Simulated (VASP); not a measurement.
# Mg3Zn4O8 (a cell with a defect) in VASP: notebook, part 2 of 2

VASP 6.6.1.

## Step 4: Single point, PBE

File INCAR:

```
ALGO = Normal
EDIFF = 1E-6
ENCUT = 520
GGA = PE
GGA_COMPAT = False
ISIF = 2
ISMEAR = 0
LASPH = True
LCHARG = False
LREAL = False
LWAVE = False
NBANDS = 64
NELECT = 104.0
NELM = 120
PREC = Accurate
SIGMA = 0.05
```

File KPOINTS:

```
k-points
0
Gamma
  4 4 4
```

File POSCAR:

```
Mg3Zn4O8
1.0
   -1.6493974308      2.8568401521     -5.2034203606
   -1.6493974308      2.8568401521      5.2034203606
    6.5975897232     -0.0000000001      0.0000000000
Mg Zn O
3 4 8
Direct
    0.3483793159     -0.1767242098      0.1716551061
    0.0851676295      0.5794257320      0.6645933596
    0.5851676276      0.0794257301      0.6645933596
    0.1578307928      0.1709757481      0.3288065291
    0.6578307810      0.6709757363      0.3288065291
    0.1667076265      0.1715608003      0.8382684267
    0.6667076241      0.6715607967      0.8382684208
    0.8831014624      0.7822633353      0.1653647977
    0.3831014779      0.2822633163      0.1653647941
    0.8949737295      0.7734192936      0.6683930245
    0.3949737309      0.2734192950      0.6683930245
    0.9811809154      0.3644890056      0.3456699197
    0.4811809141      0.8644890043      0.3456699197
    0.9673888363      0.3523542252      0.8197430615
    0.4673888328      0.8523542277      0.8197430605
```

Potentials or basis: VASP PAW PBE potentials, release 64 (Mg, Zn, O).

Launch:

```
$ cat potpaw_PBE.64/Mg/POTCAR potpaw_PBE.64/Zn/POTCAR potpaw_PBE.64/O/POTCAR > POTCAR
$ mpirun -np 1 vasp_std > vasp.out
```

OUTCAR:

```text
EDIFF = 1E-6
   ENCUT = 520
   GGA = PE
   ISIF = 2
   ISMEAR = 0
   LASPH = True
   LREAL = False
   NELECT = 104.0
   NELM = 120
   PREC = Accurate

 ion  position               nearest neighbor table
   1  0.348  0.823  0.172-  13 1.10   5 2.56  15 2.64  14 2.64   9 2.76   8 2.76   3 2.82   2 2.90
                             4 2.94
   2  0.085  0.579  0.665-  12 1.91  15 1.96  14 1.96  10 2.00   1 2.90   4 3.15   7 3.19   6 3.19
                             7 3.28   6 3.28   3 3.30   3 3.30   5 3.31
   3  0.585  0.079  0.665-  13 1.91  15 1.96  14 1.96  11 2.00   1 2.82   5 3.15   7 3.19   6 3.19
                             7 3.28   6 3.28   2 3.30   2 3.30   4 3.31
   4  0.158  0.171  0.329-  12 1.93   9 1.99   8 1.99  11 2.06   1 2.94   2 3.15   3 3.31
   5  0.658  0.671  0.329-  13 1.93   9 1.99   8 1.99  10 2.06   1 2.56   3 3.15   2 3.31
   6  0.167  0.172  0.838-   9 1.95  14 1.98  11 2.02  10 2.02   2 3.19   3 3.19   3 3.28   2 3.28

   7  0.667  0.672  0.838-   8 1.95  15 1.98  10 2.02  11 2.02   3 3.19   2 3.19   2 3.28   3 3.28

   8  0.883  0.782  0.165-   7 1.95   5 1.99   4 1.99   1 2.76
   9  0.383  0.282  0.165-   6 1.95   5 1.99   4 1.99   1 2.76
  10  0.895  0.773  0.668-   2 2.00   7 2.02   6 2.02   5 2.06
  11  0.395  0.273  0.668-   3 2.00   7 2.02   6 2.02   4 2.06
  12  0.981  0.364  0.346-   2 1.91   4 1.93
  13  0.481  0.864  0.346-   1 1.10   3 1.91   5 1.93
  14  0.967  0.352  0.820-   2 1.96   3 1.96   6 1.98   1 2.64
  15  0.467  0.852  0.820-   3 1.96   2 1.96   7 1.98   1 2.64

 -----------------------------------------------------------------------------
|                                                                             |
|           W    W    AA    RRRRR   N    N  II  N    N   GGGG   !!!           |
|           W    W   A  A   R    R  NN   N  II  NN   N  G    G  !!!           |
|           W    W  A    A  R    R  N N  N  II  N N  N  G       !!!           |
|           W WW W  AAAAAA  RRRRR   N  N N  II  N  N N  G  GGG   !            |
|           WW  WW  A    A  R   R   N   NN  II  N   NN  G    G                |
|           W    W  A    A  R    R  N    N  II  N    N   GGGG   !!!           |
|                                                                             |
|     The distance between some ions is very small. Please check the          |
|     nearest-neighbor list in the OUTCAR file.                               |
|     I HOPE YOU KNOW WHAT YOU ARE DOING!                                     |
|                                                                             |
 -----------------------------------------------------------------------------

  LATTYP: Found a face centered orthorhombic cell.
 ALAT       =     6.5975897233
 B/A-ratio  =     1.5773700939
 C/A-ratio  =     1.7320508075

  Lattice vectors:

 A1 = (   4.9481922924,   2.8568401520,   5.2034203606)
 A2 = (   3.2987948616,   5.7136803041,   0.0000000000)
 A3 = (  -1.6493974308,   2.8568401521,   5.2034203606)

Analysis of symmetry for initial positions (statically):
=====================================================================
 Subroutine PRICEL returns:
 Original cell was already a primitive cell.

 Routine SETGRP: Setting up the symmetry group for a
 face centered orthorhombic supercell.

 Subroutine GETGRP returns: Found  2 space group operations
 (whereof  2 operations were pure point group operations)
[... 133 lines left out ...]
   ISTART =      0    job   : 0-new  1-cont  2-samecut
   ICHARG =      2    charge: 1-file 2-atom 10-const
   ISPIN  =      1    spin polarized calculation?
   LNONCOLLINEAR =      F non collinear calculations
   LSORBIT =      F    spin-orbit coupling
   LASPH  =      T    aspherical Exc in radial PAW
   ENCUT  =  520.0 eV  38.22 Ry    6.18 a.u.  11.46 11.46 12.27*2*pi/ulx,y,z
   NELM   =    120;   NELMIN=  2; NELMDL= -5     # of ELM steps
   EDIFF  = 0.1E-05   stopping-criterion for ELM
   LREAL  =      F    real-space projection
   EDIFFG = 0.1E-04   stopping-criterion for IOM
   NSW    =      0    number of steps for IOM
   IBRION =     -1    ionic relax: 0-MD 1-quasi-New 2-CG
   NFREE  =      0    steps in history (QN), initial steepest desc. (CG)
   ISIF   =      2    stress and relaxation
   ISYM   =      2    0-nonsym 1-usesym 2-fastsym
   POTIM  = 0.5000    time-step for ionic-motion
   TEBEG  =    0.0;   TEEND  =   0.0 temperature during run
   PSTRESS=    0.0 pullay stress
   NELECT =     104.0000    total number of electrons
   NUPDOWN=      -1.0000    fix difference up-down
   EMIN   =  10.00;   EMAX   =-10.00  energy-range for DOS
   EFERMI =   0.00;   METHOD = LEGACY
   ISMEAR =     0;   SIGMA  =   0.05  broadening in eV -4-tet -1-fermi 0-gaus
   EFERMI_NEDOS =   21; number of points for ismear=-14 and -15
   IALGO  =     38    algorithm
   IMIX   =      4    mixing-type and parameters
     AMIX     =   0.40;   BMIX     =  1.00
     AMIX_MAG =   1.60;   BMIX_MAG =  1.00
  volume/ion in A,a.u.               =      13.08        88.25
  Fermi-wavevector in a.u.,A,eV,Ry     =   1.325020  2.503925 23.887463  1.755679
  Thomas-Fermi vector in A             =   2.454512
   LORBIT       =      0    0 simple, 1 ext, 2 COOP (PROOUT), +10 PAW based schemes
   GGA     = PE    functional components
   LHFCALC =     F    Hartree Fock is set to
   AEXX    =    0.0000 exact exchange contribution
   IVDW    =     0    specifies the selected vdW correction
   LEPSILON=     F    determine dielectric tensor
   LRPA    =     F    only Hartree local field effects (RPA)
 non-spin polarized calculation
 Gauss-broadening in eV      SIGMA  =   0.05
  energy-cutoff  :      520.00
  volume of cell :      196.15
 maximum number of plane-waves:      5317
 NGX is ok and might be reduce to    48
   NGX = 23   NGY = 23   NGZ = 25

 number of electron     103.9999987 magnetization

 Free energy of the ion-electron system (eV)
  ---------------------------------------------------
  ext. energy  EPLUGINS =         0.00000000
  ---------------------------------------------------
  free energy    TOTEN  =       -49.90968052 eV

  energy without entropy =      -49.90951661  energy(sigma->0) =      -49.90959857

 E-fermi :   1.8299     XC(G=0):  -9.9626

 val. band max:        1.7592658876   @ k =   0.0000   0.0000   0.0000
 cond. band min:       1.8960848708   @ k =   0.0000   0.0000   0.0000
 fundamental gap:      0.1368189832
 Fermi energy:         1.8299421135

 k-point     1 :       0.0000    0.0000    0.0000
  band No.  band energies     occupation
      1     -16.8516      2.00000
      2     -16.4476      2.00000
      3     -16.1460      2.00000
      4     -15.9743      2.00000
      5     -15.7835      2.00000
      6     -15.5858      2.00000
[... 1597 lines left out ...]
     63       9.6479      0.00000
     64       9.8787      0.00000

------------------------ aborting loop because EDIFF is reached ----------------------------------------

  FORCE on cell =-STRESS in cart. coord.  units (eV):
  Direction    XX          YY          ZZ          XY          YZ          ZX
  --------------------------------------------------------------------------------------
  -------------------------------------------------------------------------------------
  Total       72.6112662     28.3076473     32.6576396     38.3680595    -20.0709617    -34.7640093
  in kB      593.0952404    231.2193652    266.7504869    313.3937010   -163.9413894   -283.9555007
  external PRESSURE =     363.6883642 kB  Pullay stress =       0.0000000 kB

 VOLUME and BASIS-vectors are now :
 -----------------------------------------------------------------------------
  energy-cutoff  :      520.00
  volume of cell :      196.15
      direct lattice vectors                 reciprocal lattice vectors
    -1.649397431  2.856840152 -5.203420361     0.000000000  0.175018543 -0.096090641
    -1.649397431  2.856840152  5.203420361     0.000000000  0.175018543  0.096090641
     6.597589723 -0.000000000  0.000000000     0.151570504  0.087509271  0.000000000

 POSITION                                       TOTAL-FORCE (eV/Angst)
 -----------------------------------------------------------------------------------
     -0.80001      3.34723      2.47109       -71.091934    -41.044947     40.219934
      3.28854      1.89864      2.57183        -1.389278     -0.802100     -0.182188
      3.28854      1.89864     -2.63159         1.082123      0.624764      0.059375
      1.62700      0.93935      0.06840         0.085304      0.049250      1.666856
     -0.02240      3.79619      0.06840         0.420269      0.242642     -1.954005
      4.97261      0.96638      0.02525        -0.057450     -0.044224      0.146323
      3.32321      3.82322      0.02525        -0.067024     -0.027641      0.146323
     -1.65584      4.75768     -0.52470        -0.048538      0.276165     -0.472544
     -0.00644      1.90084     -0.52470         0.214897     -0.180118     -0.472544
      1.65794      4.76633     -0.63250         0.083491      0.048204      0.133236
      3.30734      1.90949     -0.63250        -0.027480     -0.015866     -0.485977
      0.06104      3.84436     -3.20891         0.373277      0.215512     -0.359576
      0.06104      3.84436      1.99451        69.453087     40.098759    -38.599282
      3.23155      3.77029     -3.20028         0.011845      1.098684      0.077034
      3.23155      3.77029      2.00314         0.957411     -0.539084      0.077034
 -----------------------------------------------------------------------------------
    total drift:                               -0.003798     -0.002235      0.000293

  FREE ENERGIE OF THE ION-ELECTRON SYSTEM (eV)
  ---------------------------------------------------
  free  energy   TOTEN  =       -49.9096805174 eV

  energy  without entropy=      -49.9095166129  energy(sigma->0) =      -49.90959857
```

Wall time 13 min (1 thread of Oxide Virtual Turin-like, shared host); peak memory 0.44 GiB.

What came out:

```
Free energy   : -49.9097 eV
Largest force : 91.413 eV/Å
```

Forces in eV/Å, atoms in the order of the input:
```
Mg  -71.092 -41.045  40.220
Mg   -1.389  -0.802  -0.182
Mg    1.082   0.625   0.059
Zn    0.085   0.049   1.667
Zn    0.420   0.243  -1.954
Zn   -0.057  -0.044   0.146
Zn   -0.067  -0.028   0.146
O    -0.049   0.276  -0.473
O     0.215  -0.180  -0.473
O     0.083   0.048   0.133
O    -0.027  -0.016  -0.486
O     0.373   0.216  -0.360
O    69.453  40.099 -38.599
O     0.012   1.099   0.077
O     0.957  -0.539   0.077
```

Caveat: the cell carries a net charge on a neutralising background, which shifts energy and pressure; the cell is charged against a uniform background, so pressure and absolute levels hang on convention; atoms lie so close that the PAW spheres overlap strongly, which falsifies energies and pressures.
